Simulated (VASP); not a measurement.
# AcTe: single point with PBEsol

The system is AcTe.

```
CELL_PARAMETERS angstrom
2.30322 1.32977 3.75645
-2.30322 1.32977 3.75645
0.00000 -2.65953 3.75645
ATOMIC_POSITIONS crystal
Ac 0.50000 0.50000 0.50000
Te 0.00000 0.00000 0.00000
```

```
Program                : VASP 6.6.1
Task                   : single point
Functional             : PBEsol
Potentials or basis    : VASP PAW PBE potentials, release 64 (Ac, Te)
Cutoff                 : 520 eV
k mesh                 : 8 × 8 × 8
Occupations            : gaussian, width 0.05 eV
Spin                   : no spin polarisation
Dipole correction      : no
Further INCAR settings : ALGO = Normal; EDIFF = 1e-06; NBANDS = 16
```

```yaml
Pressure: 2.7 GPa
Band_gap_on_the_k_mesh: zero (an odd number of electrons rules out a gap without spin polarisation)
```

Levels at points of the mesh, in eV from the Fermi level:
```tsv
k point	band 4	band 5	band 6	band 7	band 8	band 9	band 10	band 11	band 12	band 13
(0.00, 0.00, 0.00)	-15.58	-12.56	-2.54	-2.54	-2.54	0.03	0.03	0.04	0.75	0.95
(0.50, 0.00, 0.00)	-15.60	-11.02	-5.62	-4.10	-4.09	1.39	2.62	2.73	2.74	3.09
(0.50, 0.50, 0.00)	-15.77	-12.18	-3.39	-2.75	-2.75	-1.76	2.13	2.21	3.67	3.90
(0.50, 0.50, 0.50)	-15.61	-11.02	-5.61	-4.10	-4.10	1.39	2.63	2.74	2.74	3.10
```

Wall time 29 s on 1 thread of Intel(R) Xeon(R) 6975P-C (Granite Rapids), on a shared host, peak memory 0.27 GiB.

Caveat: the PAW data sets were made with another functional, which shifts forces and pressure a little; spin-orbit coupling is left out, which moves the levels of the heavy elements; an odd number of electrons without spin polarisation forces a metal; a magnetic or distorted state may lie lower.
